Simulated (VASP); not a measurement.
# CaVO2 (P4/mmm) in VASP: single point with r2SCAN

Aim: the single point of CaVO2 with r2SCAN.

Everything below comes from runs of VASP 6.6.1. Logs are shortened: lines on timing, memory, paths and dates and some standing lists are left out, and cuts for length are marked.

### Step 1. The cell of the first run

The structure is tetragonal, space group P4/mmm (No. 123). Conventional cell: a = 3.902 Å, b = 3.902 Å, c = 3.364 Å, α = 90.00°, β = 90.00°, γ = 90.00°. Within 3.4 Å of Ca (site symmetry 4/mmm) lie 8 O at 2.58 Å and 8 V at 3.23 Å and 2 Ca at 3.36 Å. Within 2.6 Å of V (site symmetry 4/mmm) lie 4 O at 1.95 Å. O (site symmetry mmm) has 2 V at 1.95 Å and 4 Ca at 2.58 Å within 2.6 Å.

### Step 2. Single point, r2SCAN

The input, POSCAR:

```
CaVO2
1.0
    3.9017029000      0.0000000000      0.0000000000
    0.0000000000      3.9017029000      0.0000000000
    0.0000000000      0.0000000000      3.3637380500
Ca V O
1 1 2
Direct
    0.5000000000      0.5000000000      0.5000000000
    0.0000000000      0.0000000000      0.0000000000
    0.5000000000      0.0000000000      0.0000000000
    0.0000000000      0.5000000000      0.0000000000
```

The input, INCAR.step1:

```
SYSTEM = CaVO2
PREC = Accurate
ENCUT = 660
ISMEAR = 1
SIGMA = 0.0606
LREAL = .False.
LASPH = .True.
NELM = 120
NBANDS = 26
GGA = PE
ALGO = Normal
EDIFF = 1E-5
LWAVE = .True.
LCHARG = .False.
GGA_COMPAT = .False.
```

The input, INCAR.step2:

```
SYSTEM = CaVO2
PREC = Accurate
ENCUT = 660
EDIFF = 1E-6
ISMEAR = 1
SIGMA = 0.0606
LREAL = .False.
LASPH = .True.
NELM = 120
ALGO = Normal
ISIF = 2
LWAVE = .False.
LCHARG = .True.
METAGGA = R2SCAN
LMIXTAU = .True.
LELF = .True.
LVHAR = .True.
NBANDS = 26
ISTART = 1
GGA_COMPAT = .False.
```

The input, KPOINTS:

```
Automatic mesh
0
Gamma
  7 7 8
  0 0 0
```

Potentials or basis: VASP PAW PBE potentials, release 64 (Ca_sv, V_sv, O).

Run with:

```sh
> cat potpaw_PBE.64/Ca_sv/POTCAR potpaw_PBE.64/V_sv/POTCAR potpaw_PBE.64/O/POTCAR > POTCAR
> cp INCAR.step1 INCAR
> mpirun -np 1 vasp_std > vasp.out
> cp INCAR.step2 INCAR
> mpirun -np 1 vasp_std > vasp.out
```

OUTCAR:

```text
SYSTEM = CaVO2
   PREC = Accurate
   ENCUT = 660
   EDIFF = 1E-6
   ISMEAR = 1
   LREAL = .False.
   LASPH = .True.
   NELM = 120
   ISIF = 2
   METAGGA = R2SCAN
   ISTART = 1

 ion  position               nearest neighbor table
   1  0.500  0.500  0.500-
   2  0.000  0.000  0.000-   3 1.95   4 1.95   4 1.95   3 1.95
   3  0.500  0.000  0.000-   2 1.95   2 1.95
   4  0.000  0.500  0.000-   2 1.95   2 1.95

  LATTYP: Found a simple tetragonal cell.
 ALAT       =     3.9017029000
 C/A-ratio  =     0.8621204987

  Lattice vectors:

 A1 = (   3.9017029000,   0.0000000000,   0.0000000000)
 A2 = (   0.0000000000,   3.9017029000,   0.0000000000)
 A3 = (   0.0000000000,   0.0000000000,   3.3637380500)

Analysis of symmetry for initial positions (statically):
=====================================================================
 Subroutine PRICEL returns:
 Original cell was already a primitive cell.

 Routine SETGRP: Setting up the symmetry group for a
 simple tetragonal supercell.

 Subroutine GETGRP returns: Found 16 space group operations
 (whereof 16 operations were pure point group operations)
 out of a pool of 16 trial point group operations.

The static configuration has the point symmetry D_4h.

Analysis of symmetry for dynamics (positions and initial velocities):
=====================================================================
 Subroutine PRICEL returns:
 Original cell was already a primitive cell.

 Routine SETGRP: Setting up the symmetry group for a
 simple tetragonal supercell.

 Subroutine GETGRP returns: Found 16 space group operations
 (whereof 16 operations were pure point group operations)
 out of a pool of 16 trial point group operations.

The dynamic configuration has the point symmetry D_4h.

 Subroutine INISYM returns: Found 16 space group operations
 (whereof 16 operations are pure point group operations),
 and found     1 'primitive' translations

----------------------------------------------------------------------------------------

                                     Primitive cell

  volume of cell :      51.2071

  direct lattice vectors                    reciprocal lattice vectors
     3.901702900  0.000000000  0.000000000     0.256298346  0.000000000  0.000000000
     0.000000000  3.901702900  0.000000000     0.000000000  0.256298346  0.000000000
     0.000000000  0.000000000  3.363738050     0.000000000  0.000000000  0.297288310

  length of vectors
     3.901702900  3.901702900  3.363738050     0.256298346  0.256298346  0.297288310

  position of ions in fractional coordinates (direct lattice)
     0.500000000  0.500000000  0.500000000
     0.000000000  0.000000000  0.000000000
     0.500000000  0.000000000  0.000000000
     0.000000000  0.500000000  0.000000000

  ion indices of the primitive-cell ions
   primitive index   ion index
                 1           1
                 2           2
                 3           3
                 4           4

----------------------------------------------------------------------------------------

 KPOINTS: Automatic mesh

Automatic generation of k-mesh.
 Grid dimensions read from file:
 generate k-points for:    7    7    8

 Generating k-lattice:

  Cartesian coordinates                     Fractional coordinates (reciprocal lattice)
     0.036614049  0.000000000  0.000000000     0.142857143  0.000000000  0.000000000
     0.000000000  0.036614049  0.000000000     0.000000000  0.142857143  0.000000000
     0.000000000  0.000000000  0.037161039     0.000000000  0.000000000  0.125000000

  Length of vectors
     0.036614049  0.036614049  0.037161039

  Shift w.r.t. Gamma in fractional coordinates (k-lattice)
     0.000000000  0.000000000  0.000000000

 Subroutine IBZKPT returns following result:
 ===========================================

 Found     50 irreducible k-points:

 Following reciprocal coordinates:
            Coordinates               Weight
  0.000000  0.000000  0.000000      1.000000
  0.142857  0.000000  0.000000      4.000000
  0.285714  0.000000  0.000000      4.000000
  0.428571  0.000000  0.000000      4.000000
  0.142857  0.142857  0.000000      4.000000
  0.285714  0.142857  0.000000      8.000000
[... 16 lines left out ...]
  0.285714  0.000000  0.250000      8.000000
  0.428571  0.000000  0.250000      8.000000
 [... further k-points ...]
   k-points           NKPTS =     50   k-points in BZ     NKDIM =     50   number of bands    NBANDS=     26
   number of dos      NEDOS =    301   number of ions     NIONS =      4
   total plane-waves  NPLWV =  36288
   dimension x,y,z NGX =    36 NGY =   36 NGZ =   28
   dimension x,y,z NGXF=    72 NGYF=   72 NGZF=   56
   ions per type =               1   1   2
   NGX,Y,Z   is equivalent  to a cutoff of  15.34, 15.34, 13.84 a.u.
   NGXF,Y,Z  is equivalent  to a cutoff of  30.68, 30.68, 27.68 a.u.
 SYSTEM =  CaVO2
   PREC   = accura    normal or accurate (medium, high low for compatibility)
   ISTART =      1    job   : 0-new  1-cont  2-samecut
   ICHARG =      0    charge: 1-file 2-atom 10-const
   ISPIN  =      1    spin polarized calculation?
   LNONCOLLINEAR =      F non collinear calculations
   LSORBIT =      F    spin-orbit coupling
   LASPH  =      T    aspherical Exc in radial PAW
   ENCUT  =  660.0 eV  48.51 Ry    6.96 a.u.   8.17  8.17  7.05*2*pi/ulx,y,z
   NELM   =    120;   NELMIN=  2; NELMDL=  0     # of ELM steps
   EDIFF  = 0.1E-05   stopping-criterion for ELM
   LREAL  =      F    real-space projection
   EDIFFG = 0.1E-04   stopping-criterion for IOM
   NSW    =      0    number of steps for IOM
   IBRION =     -1    ionic relax: 0-MD 1-quasi-New 2-CG
   NFREE  =      0    steps in history (QN), initial steepest desc. (CG)
   ISIF   =      2    stress and relaxation
   ISYM   =      2    0-nonsym 1-usesym 2-fastsym
   POTIM  = 0.5000    time-step for ionic-motion
   TEBEG  =    0.0;   TEEND  =   0.0 temperature during run
   PSTRESS=    0.0 pullay stress
   NELECT =      35.0000    total number of electrons
   NUPDOWN=      -1.0000    fix difference up-down
   EMIN   =  10.00;   EMAX   =-10.00  energy-range for DOS
   EFERMI =   0.00;   METHOD = LEGACY
   ISMEAR =     1;   SIGMA  =   0.06  broadening in eV -4-tet -1-fermi 0-gaus
   EFERMI_NEDOS =   21; number of points for ismear=-14 and -15
   IALGO  =     38    algorithm
   IMIX   =      4    mixing-type and parameters
     AMIX     =   0.40;   BMIX     =  1.00
     AMIX_MAG =   1.60;   BMIX_MAG =  1.00
  volume/ion in A,a.u.               =      12.80        86.39
  Fermi-wavevector in a.u.,A,eV,Ry     =   1.442073  2.725123 28.294340  2.079575
  Thomas-Fermi vector in A             =   2.560634
   LORBIT       =      0    0 simple, 1 ext, 2 COOP (PROOUT), +10 PAW based schemes
   METAGGA = R2SCAN    functional components
   LHFCALC =     F    Hartree Fock is set to
   AEXX    =    0.0000 exact exchange contribution
   IVDW    =     0    specifies the selected vdW correction
   LEPSILON=     F    determine dielectric tensor
   LRPA    =     F    only Hartree local field effects (RPA)
 non-spin polarized calculation
 Methfessel and Paxton  Order N= 1 SIGMA  =   0.06
  energy-cutoff  :      660.00
  volume of cell :       51.21
 maximum number of plane-waves:      1995
 NGX is ok and might be reduce to    36
   NGX = 17   NGY = 17   NGZ = 15

 number of electron      35.0000002 magnetization

 Free energy of the ion-electron system (eV)
  ---------------------------------------------------
  ext. energy  EPLUGINS =         0.00000000
  ---------------------------------------------------
  free energy    TOTEN  =       -43.39453375 eV

  energy without entropy =      -43.39348708  energy(sigma->0) =      -43.39418486

 E-fermi :   6.5897     XC(G=0): -11.7736

 val. band max:        6.5872996319   @ k =   0.1429   0.1429   0.3750
 cond. band min:       6.5976607857   @ k =   0.1429   0.1429   0.2500
 fundamental gap:      0.0103611538
 Fermi energy:         6.5896741717

 k-point     1 :       0.0000    0.0000    0.0000
  band No.  band energies     occupation
      1     -61.2212      2.00000
      2     -36.2430      2.00000
      3     -34.1332      2.00000
      4     -34.1332      2.00000
      5     -33.5753      2.00000
      6     -16.3690      2.00000
[... 18 lines left out ...]
     25      11.5775      0.00000
     26      11.7398      0.00000

 k-point     2 :       0.1429    0.0000    0.0000
  band No.  band energies     occupation
      1     -61.2211      2.00000
      2     -36.2423      2.00000
      3     -34.1397      2.00000
      4     -34.1329      2.00000
      5     -33.5751      2.00000
      6     -16.4736      2.00000
[... 18 lines left out ...]
     25      11.3672      0.00000
     26      11.7015      0.00000

 k-point     3 :       0.2857    0.0000    0.0000
  band No.  band energies     occupation
      1     -61.2208      2.00000
      2     -36.2406      2.00000
      3     -34.1542      2.00000
      4     -34.1322      2.00000
      5     -33.5744      2.00000
      6     -16.6684      2.00000
[... 18 lines left out ...]
     25      11.4637      0.00000
     26      11.6141      0.00000

 k-point     4 :       0.4286    0.0000    0.0000
  band No.  band energies     occupation
      1     -61.2205      2.00000
      2     -36.2393      2.00000
      3     -34.1657      2.00000
      4     -34.1316      2.00000
      5     -33.5739      2.00000
      6     -16.8001      2.00000
[... 18 lines left out ...]
     25      11.5428      0.00000
     26      12.5890      0.00000

 k-point     5 :       0.1429    0.1429    0.0000
  band No.  band energies     occupation
      1     -61.2209      2.00000
      2     -36.2413      2.00000
      3     -34.1402      2.00000
      4     -34.1389      2.00000
      5     -33.5748      2.00000
      6     -16.4831      2.00000
[... 18 lines left out ...]
     25      11.2579      0.00000
     26      11.8417      0.00000

 k-point     6 :       0.2857    0.1429    0.0000
  band No.  band energies     occupation
      1     -61.2206      2.00000
      2     -36.2392      2.00000
      3     -34.1544      2.00000
      4     -34.1391      2.00000
      5     -33.5741      2.00000
      6     -16.6546      2.00000
[... 427 lines left out ...]
 k-point    21 :       0.0000    0.0000    0.2500
  band No.  band energies     occupation
      1     -61.2196      2.00000
      2     -36.2259      2.00000
      3     -34.1311      2.00000
      4     -34.1311      2.00000
      5     -33.5988      2.00000
      6     -16.8042      2.00000
[... 18 lines left out ...]
     25      11.4416      0.00000
     26      12.2475      0.00000

 k-point    22 :       0.1429    0.0000    0.2500
  band No.  band energies     occupation
      1     -61.2194      2.00000
      2     -36.2249      2.00000
      3     -34.1379      2.00000
      4     -34.1308      2.00000
      5     -33.5986      2.00000
      6     -16.7788      2.00000
[... 18 lines left out ...]
     25      11.3556      0.00000
     26      12.2237      0.00000

 k-point    23 :       0.2857    0.0000    0.2500
  band No.  band energies     occupation
      1     -61.2191      2.00000
      2     -36.2227      2.00000
      3     -34.1532      2.00000
      4     -34.1301      2.00000
      5     -33.5984      2.00000
      6     -16.7187      2.00000
[... 18 lines left out ...]
     25      11.4796      0.00000
     26      12.1599      0.00000

 k-point    24 :       0.4286    0.0000    0.2500
  band No.  band energies     occupation
      1     -61.2189      2.00000
      2     -36.2208      2.00000
      3     -34.1655      2.00000
      4     -34.1296      2.00000
      5     -33.5982      2.00000
      6     -16.6551      2.00000
[... 18 lines left out ...]
     25      11.8833      0.00000
     26      12.1051      0.00000

 [... further k-points ...]

------------------------ aborting loop because EDIFF is reached ----------------------------------------

  FORCE on cell =-STRESS in cart. coord.  units (eV):
  Direction    XX          YY          ZZ          XY          YZ          ZX
  --------------------------------------------------------------------------------------
  -------------------------------------------------------------------------------------
  Total       -3.7526622     -3.7526622     -2.5599266      0.0000000      0.0000000     -0.0000000
  in kB     -117.4138934   -117.4138934    -80.0953929      0.0000000      0.0000000     -0.0000000
  external PRESSURE =    -104.9743932 kB  Pullay stress =       0.0000000 kB

 VOLUME and BASIS-vectors are now :
 -----------------------------------------------------------------------------
  energy-cutoff  :      660.00
  volume of cell :       51.21
      direct lattice vectors                 reciprocal lattice vectors
     3.901702900  0.000000000  0.000000000     0.256298346  0.000000000  0.000000000
     0.000000000  3.901702900  0.000000000     0.000000000  0.256298346  0.000000000
     0.000000000  0.000000000  3.363738050     0.000000000  0.000000000  0.297288310

 POSITION                                       TOTAL-FORCE (eV/Angst)
 -----------------------------------------------------------------------------------
      1.95085      1.95085      1.68187         0.000000      0.000000      0.000000
      0.00000      0.00000      0.00000         0.000000      0.000000      0.000000
      1.95085      0.00000      0.00000         0.000000      0.000000      0.000000
      0.00000      1.95085      0.00000         0.000000      0.000000      0.000000
 -----------------------------------------------------------------------------------
    total drift:                                0.000000      0.000000     -0.000000

  FREE ENERGIE OF THE ION-ELECTRON SYSTEM (eV)
  ---------------------------------------------------
  free  energy   TOTEN  =       -43.3945337499 eV

  energy  without entropy=      -43.3934870840  energy(sigma->0) =      -43.39418486
```

Run time: 5 min. Hardware: 1 thread of Oxide Virtual Turin-like, shared host; peak memory 0.23 GiB.

What came out:

```yaml
Free_energy: -43.3945 eV
Pressure: -10.5 GPa
Band_gap_on_the_k_mesh: zero (an odd number of electrons rules out a gap without spin polarisation)
```

Levels at points of the mesh, in eV from the Fermi level:
| k point | band 13 | band 14 | band 15 | band 16 | band 17 | band 18 | band 19 | band 20 | band 21 | band 22 |
| --- | --- | --- | --- | --- | --- | --- | --- | --- | --- | --- |
| (0.00, 0.00, 0.00) | -4.87 | -4.15 | -3.99 | -3.99 | -2.70 | -0.83 | -0.01 | -0.01 | 1.50 | 2.30 |
| (0.00, 0.00, 0.50) | -6.37 | -5.48 | -4.11 | -4.11 | -0.69 | -0.69 | -0.53 | 1.09 | 1.54 | 2.91 |

Caveat: the cell stands under tension; the PAW data sets were made with another functional, which shifts forces and pressure a little; an odd number of electrons without spin polarisation forces a metal; a magnetic or distorted state may lie lower; the run has no spin polarisation; semilocal functionals often make such compounds metallic where correlation or magnetic order opens a gap, which also shifts bond lengths. With open d or f shells a metallic result of r2SCAN can be an artefact of self-interaction; +U or a hybrid may open a gap.
